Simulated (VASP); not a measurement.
# MgSe3 (P6/mmm) in VASP: notebook, part 2 of 3

VASP 6.6.1. Earlier steps stand in the parts before.

### 3 Single point, PBE

This run uses another cell than the first one, of 30.54 Å³/atom.

File INCAR:

```
SYSTEM = MgSe3
ALGO = Normal
EDIFF = 1E-6
ENCUT = 520
GGA = PE
ISIF = 2
ISMEAR = 0
LASPH = .True.
LCHARG = .False.
LREAL = .False.
LWAVE = .False.
NBANDS = 18
NELM = 80
PREC = Accurate
SIGMA = 0.1
```

File KPOINTS:

```
k-points
0
Gamma
  6 6 4
  0 0 0
```

File POSCAR:

```
MgSe3
1.0
    5.2005097400      0.0000000000      0.0000000000
   -2.6002548700      4.5037735500      0.0000000000
    0.0000000000      0.0000000000      5.2148152600
Mg Se
1 3
Direct
    0.0000000000      0.0000000000      0.5000000000
    0.3333333300      0.6666666700      0.5000000000
    0.6666666700      0.3333333300      0.5000000000
    0.0000000000      0.0000000000      0.0000000000
```

Potentials or basis: VASP PAW PBE potentials, release 64 (Mg, Se).

The run is started by

```bash
$ cat potpaw_PBE.64/Mg/POTCAR potpaw_PBE.64/Se/POTCAR > POTCAR
$ mpirun -np 1 vasp_std > vasp.out
```

OUTCAR:

```text
SYSTEM = MgSe3
   EDIFF = 1E-6
   ENCUT = 520
   GGA = PE
   ISIF = 2
   ISMEAR = 0
   LASPH = .True.
   LREAL = .False.
   NELM = 80
   PREC = Accurate

 ion  position               nearest neighbor table
   1  0.000  0.000  0.500-   4 2.61   4 2.61   2 3.00   3 3.00   3 3.00   2 3.00   3 3.00   2 3.00

   2  0.333  0.667  0.500-   1 3.00   1 3.00   1 3.00
   3  0.667  0.333  0.500-   1 3.00   1 3.00   1 3.00
   4  0.000  0.000  0.000-   1 2.61   1 2.61

  LATTYP: Found a hexagonal cell.
 ALAT       =     5.2005097400
 C/A-ratio  =     1.0027507919

  Lattice vectors:

 A1 = (   5.2005097400,   0.0000000000,   0.0000000000)
 A2 = (  -2.6002548700,   4.5037735500,   0.0000000000)
 A3 = (   0.0000000000,   0.0000000000,   5.2148152600)

Analysis of symmetry for initial positions (statically):
=====================================================================
 Subroutine PRICEL returns:
 Original cell was already a primitive cell.

 Routine SETGRP: Setting up the symmetry group for a
 hexagonal supercell.

 Subroutine GETGRP returns: Found 24 space group operations
 (whereof 24 operations were pure point group operations)
 out of a pool of 24 trial point group operations.

The static configuration has the point symmetry D_6h.

Analysis of symmetry for dynamics (positions and initial velocities):
=====================================================================
 Subroutine PRICEL returns:
 Original cell was already a primitive cell.

 Routine SETGRP: Setting up the symmetry group for a
 hexagonal supercell.

 Subroutine GETGRP returns: Found 24 space group operations
 (whereof 24 operations were pure point group operations)
 out of a pool of 24 trial point group operations.
[... 116 lines left out ...]
   ISMEAR =     0;   SIGMA  =   0.10  broadening in eV -4-tet -1-fermi 0-gaus
   EFERMI_NEDOS =   21; number of points for ismear=-14 and -15
   IALGO  =     38    algorithm
   IMIX   =      4    mixing-type and parameters
     AMIX     =   0.40;   BMIX     =  1.00
     AMIX_MAG =   1.60;   BMIX_MAG =  1.00
  volume/ion in A,a.u.               =      30.54       206.06
  Fermi-wavevector in a.u.,A,eV,Ry     =   0.895635  1.692505 10.914076  0.802162
  Thomas-Fermi vector in A             =   2.017992
   LORBIT       =      0    0 simple, 1 ext, 2 COOP (PROOUT), +10 PAW based schemes
   GGA     = PE    functional components
   LHFCALC =     F    Hartree Fock is set to
   AEXX    =    0.0000 exact exchange contribution
   IVDW    =     0    specifies the selected vdW correction
   LEPSILON=     F    determine dielectric tensor
   LRPA    =     F    only Hartree local field effects (RPA)
 non-spin polarized calculation
 Gauss-broadening in eV      SIGMA  =   0.10
  energy-cutoff  :      520.00
  volume of cell :      122.14
 maximum number of plane-waves:      3343
 NGX is ok and might be reduce to    40

 number of electron      20.0000001 magnetization

 Free energy of the ion-electron system (eV)
  ---------------------------------------------------
  ext. energy  EPLUGINS =         0.00000000
  ---------------------------------------------------
  free energy    TOTEN  =       -11.37180426 eV

  energy without entropy =      -11.33408211  energy(sigma->0) =      -11.35294319

 E-fermi :   0.6284     XC(G=0):  -8.0779

 val. band max:        0.6270879433   @ k =   0.1667   0.1667   0.5000
 cond. band min:       0.6761617293   @ k =   0.3333  -0.0000   0.2500
 fundamental gap:      0.0490737860
 Fermi energy:         0.6284333546

 k-point     1 :       0.0000    0.0000    0.0000
  band No.  band energies     occupation
      1     -12.6234      2.00000
      2     -10.7237      2.00000
      3     -10.1233      2.00000
      4      -2.5881      2.00000
      5      -2.5881      2.00000
      6      -2.4202      2.00000
[... 418 lines left out ...]
      5      -1.3482      2.00000
      6      -1.3482      2.00000
[... 10 lines left out ...]
     17       9.3898      0.00000
     18       9.8956      0.00000

------------------------ aborting loop because EDIFF is reached ----------------------------------------

  FORCE on cell =-STRESS in cart. coord.  units (eV):
  Direction    XX          YY          ZZ          XY          YZ          ZX
  --------------------------------------------------------------------------------------
  -------------------------------------------------------------------------------------
  Total       -3.1004316     -3.1004316     -2.6380609      0.0000000     -0.0000000      0.0000000
  in kB      -40.6697352    -40.6697352    -34.6046142      0.0000000     -0.0000000      0.0000000
  external PRESSURE =     -38.6480282 kB  Pullay stress =       0.0000000 kB

 VOLUME and BASIS-vectors are now :
 -----------------------------------------------------------------------------
  energy-cutoff  :      520.00
  volume of cell :      122.14
      direct lattice vectors                 reciprocal lattice vectors
     5.200509740  0.000000000  0.000000000     0.192288843  0.111018015  0.000000000
    -2.600254870  4.503773550  0.000000000     0.000000000  0.222036030  0.000000000
     0.000000000  0.000000000  5.214815260     0.000000000  0.000000000  0.191761347

 POSITION                                       TOTAL-FORCE (eV/Angst)
 -----------------------------------------------------------------------------------
      0.00000      0.00000      2.60741        -0.000000      0.000000      0.000000
     -0.00000      3.00252      2.60741         0.000000      0.000000      0.000000
      2.60025      1.50126      2.60741        -0.000000      0.000000      0.000000
      0.00000      0.00000      0.00000         0.000000      0.000000      0.000000
 -----------------------------------------------------------------------------------
    total drift:                                0.000000      0.000000      0.000000

  FREE ENERGIE OF THE ION-ELECTRON SYSTEM (eV)
  ---------------------------------------------------
  free  energy   TOTEN  =       -11.3718042591 eV

  energy  without entropy=      -11.3340821110  energy(sigma->0) =      -11.35294319
```

Wall time 29 s (1 thread of Intel Xeon 6975P-C (Granite Rapids), shared host); peak memory 0.24 GiB.

Results:

```
Free energy            : -11.3718 eV
Pressure               : -3.9 GPa
Band gap on the k mesh : zero (bands 10 and 11 overlap by 0.90 eV)
```

Levels at points of the mesh, in eV from the Fermi level:
```
           k point  band 8  band 9  band 10  band 11  band 12  band 13
(0.00, 0.00, 0.00)   -1.58   -0.54     0.37     0.58     0.58     2.18
(0.50, 0.00, 0.00)   -1.07   -0.33    -0.27     0.27     1.03     3.67
(0.00, 0.00, 0.50)   -0.86   -0.86    -0.53    -0.53     0.19     4.95
(0.50, 0.00, 0.50)   -0.81   -0.68    -0.02     0.47     1.06     5.71
```

Caveat: the cell stands under tension.

(Part 2 of 3 ends here.)

The gap in the log of VASP goes by the Fermi energy; the results here count the filled bands.